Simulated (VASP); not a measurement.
**BP: single point with PBE+D3(BJ)**

BP, a slab with vacuum:

```xyz
4
Lattice="3.2060 0.0000 0.0000 -1.6030 2.7765 0.0000 0.0000 0.0000 17.5000" Properties=species:S:1:pos:R:3 pbc="T T T"
B     0.0000    1.8510    4.5000
B     1.0687    1.2340    7.4800
P     1.6030    0.9255    4.5000
P     2.6717    0.3085    7.4800
```

This cell differs from its parent crystal: layers slid over each other.

```
Program             : VASP 6.6.1
Task                : single point
Functional          : PBE
Dispersion          : D3(BJ)
Potentials or basis : VASP PAW PBE potentials, release 64 (B, P)
Cutoff              : 420 eV
k mesh              : 9 × 9 × 1
Occupations         : gaussian, width 0.05 eV
Spin                : no spin polarisation
```

* Largest force: 0.598 eV/Å
* Band gap on the k mesh: 0.79 eV (least direct gap 0.80 eV)
* Dispersion energy per atom: -0.202 eV

Forces on the atoms (eV/Å):
```
B    0.097 -0.056 -0.333
B   -0.134  0.078  0.080
P   -0.234  0.135 -0.257
P    0.271 -0.157  0.509
```

Levels at points of the mesh, in eV from the valence-band top:
```
           k point  band 5  band 6  band 7  band 8  band 9  band 10  band 11  band 12
(0.00, 0.00, 0.00)   -1.87   -1.84   -1.69   -1.67    3.99     4.30     4.46     4.60
```

Run time: 69 s on 1 thread of Intel Xeon 8481C, with other jobs on the host, peak memory 0.26 GiB.

Caveat: the cell differs from its parent crystal (layers slid over each other); semilocal functionals underestimate gaps, and a narrow one can read as zero.
